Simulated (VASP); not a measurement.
# Y in VASP: a series of runs, part 2 of 2

VASP 6.6.1.

**4. Single point, PBEsol (strain -0.050 along x and y, +0.000 along z)**

File INCAR:

```
  ALGO = Normal
  EDIFF = 1E-7
  ENCUT = 520
  GGA = PS
  ISIF = 2
  ISMEAR = 0
  LASPH = True
  LCHARG = True
  LELF = True
  LREAL = False
  LVHAR = True
  LWAVE = False
  NBANDS = 12
  NELM = 80
  PREC = Accurate
  SIGMA = 0.15
```

File KPOINTS:

```
k-points
0
Gamma
  16 16 16
```

File POSCAR:

```
Y
1.0
    0.0000000000      2.3607500000      2.4850000000
    2.3607500000      0.0000000000      2.4850000000
    2.3607500000      2.3607500000      0.0000000000
Y
1
Direct
    0.0000000000      0.0000000000      0.0000000000
```

Potentials or basis: VASP PAW PBE potentials, release 64 (Y_sv).

Run with:

```bash
$ cat potpaw_PBE.64/Y_sv/POTCAR > POTCAR
$ mpirun -np 1 vasp_std > vasp.out
```

OUTCAR:

```text
EDIFF = 1E-7
   ENCUT = 520
   GGA = PS
   ISIF = 2
   ISMEAR = 0
   LASPH = True
   LREAL = False
   NELM = 80
   PREC = Accurate

 ion  position               nearest neighbor table
   1  0.000  0.000  0.000-

  LATTYP: Found a body centered tetragonal cell.
 ALAT       =     3.3386046674
 C/A-ratio  =     1.4886458551

  Lattice vectors:

 A1 = (  -2.3607500000,   0.0000000000,   2.4850000000)
 A2 = (   2.3607500000,   0.0000000000,   2.4850000000)
 A3 = (   0.0000000000,   2.3607500000,  -2.4850000000)

[... 529 lines left out ...]
      3     -18.0201      2.00000
      4     -17.9880      2.00000
      5      -0.8628      2.00000
      6       5.5025      0.00000
      7       5.5998      0.00000
      8       6.0584      0.00000
      9       7.8188      0.00000
     10       8.1789      0.00000
     11      13.9972      0.00000
     12      16.1785      0.00000

 [... further k-points ...]
[... 5 lines left out ...]
  --------------------------------------------------------------------------------------
  -------------------------------------------------------------------------------------
  Total        0.9912552      0.9912552      0.6738170      0.0000000     -0.0000000      0.0000000
  in kB       57.3376206     57.3376206     38.9758987      0.0000000     -0.0000000      0.0000000
  external PRESSURE =      51.2170466 kB  Pullay stress =       0.0000000 kB

 VOLUME and BASIS-vectors are now :
 -----------------------------------------------------------------------------
  energy-cutoff  :      520.00
  volume of cell :       27.70
      direct lattice vectors                 reciprocal lattice vectors
     0.000000000  2.360750000  2.485000000    -0.211797098  0.211797098  0.201207243
     2.360750000  0.000000000  2.485000000     0.211797098 -0.211797098  0.201207243
     2.360750000  2.360750000  0.000000000     0.211797098  0.211797098 -0.201207243

 POSITION                                       TOTAL-FORCE (eV/Angst)
 -----------------------------------------------------------------------------------
      0.00000      0.00000      0.00000         0.000000      0.000000      0.000000
 -----------------------------------------------------------------------------------
    total drift:                               -0.000000     -0.000000     -0.000000

  FREE ENERGIE OF THE ION-ELECTRON SYSTEM (eV)
  ---------------------------------------------------
  free  energy   TOTEN  =        -6.7595582568 eV

  energy  without entropy=       -6.7453346520  energy(sigma->0) =       -6.75244645
```

OSZICAR:

```text
N       E                     dE             d eps       ncg     rms          rms(c)
DAV:   1     0.253910260681E+02    0.25391E+02   -0.56631E+03  8424   0.848E+02
DAV:   2    -0.562430746948E+01   -0.31015E+02   -0.30054E+02 10000   0.169E+02
DAV:   3    -0.689210486532E+01   -0.12678E+01   -0.12502E+01 11836   0.224E+01
DAV:   4    -0.691861995236E+01   -0.26515E-01   -0.26499E-01  9456   0.312E+00
DAV:   5    -0.691910720036E+01   -0.48725E-03   -0.48724E-03 10628   0.318E-01    0.244E+01
DAV:   6    -0.677776103238E+01    0.14135E+00   -0.19335E-01  9292   0.293E+00    0.149E+01
DAV:   7    -0.676334674484E+01    0.14414E-01   -0.26897E-01 10352   0.348E+00    0.136E+00
DAV:   8    -0.675964192746E+01    0.37048E-02   -0.31036E-02  9556   0.141E+00    0.243E-01
DAV:   9    -0.675956441209E+01    0.77515E-04   -0.71204E-04 10300   0.215E-01    0.666E-02
DAV:  10    -0.675955778160E+01    0.66305E-05   -0.61413E-05  9464   0.710E-02    0.203E-02
DAV:  11    -0.675955910822E+01   -0.13266E-05   -0.69159E-06  9932   0.216E-02    0.185E-02
DAV:  12    -0.675955827229E+01    0.83593E-06   -0.14474E-06  9168   0.104E-02    0.164E-03
DAV:  13    -0.675955825684E+01    0.15443E-07   -0.38716E-08  6736   0.167E-03
   1 F= -.67595583E+01 E0= -.67524465E+01  d E =-.142236E-01
```

Wall time 4.2 min (1 thread of Intel Xeon 8259CL, shared host); peak memory 0.28 GiB.

What came out:

```yaml
Free_energy: -6.7596 eV
Pressure: 5.1 GPa
Band_gap_on_the_k_mesh: zero (an odd number of electrons rules out a gap without spin polarisation)
```

Stress tensor (GPa, compression positive):
```
5.73 0.00 0.00
0.00 5.73 0.00
0.00 0.00 3.90
```

Levels at points of the mesh, in eV from the Fermi level:
| k point | band 3 | band 4 | band 5 | band 6 | band 7 | band 8 |
| --- | --- | --- | --- | --- | --- | --- |
| (0.00, 0.00, 0.00) | -21.77 | -21.77 | -4.97 | 1.63 | 2.13 | 2.13 |
| (0.50, 0.00, 0.00) | -21.93 | -21.86 | -2.19 | 1.21 | 1.46 | 2.02 |
| (0.50, 0.50, 0.00) | -22.06 | -22.06 | -2.17 | -1.11 | 2.46 | 6.27 |
| (0.50, 0.00, 0.50) | -22.19 | -22.09 | -2.14 | -1.23 | 3.16 | 6.14 |

Caveat: the cell differs from its parent crystal (strain -0.050 along x and y, +0.000 along z); the cell stands under pressure; the PAW data sets were made with another functional, which shifts forces and pressure a little.

**5. The runs side by side**

| cell | gap on the mesh (eV) | pressure (GPa) |
| --- | --- | --- |
| a = 3.690 Å, angles 60.0°, 1 atom | none | -4.8 |
| a = 3.383, b = 3.383, c = 3.339 Å, angles 60.4, 60.4, 59.1°, 1 atom | none | 6.6 |
| a = 3.428, b = 3.428, c = 3.339 Å, angles 60.9, 60.9, 58.3°, 1 atom | none | 5.1 |

Alike in all rows: task single point; level PBEsol; potentials or basis VASP PAW PBE potentials, release 64 (Y_sv); no spin polarisation; k mesh 16 × 16 × 16; cutoff (eV) 520; smearing gaussian 0.15 eV.

Caveats: the PAW data sets were made with another functional, which shifts forces and pressure a little; the cell stands under pressure (at least some runs); the cell stands under tension (at least some runs).

Total energies depend on the potentials used, so only differences within one code and one set of settings carry meaning.
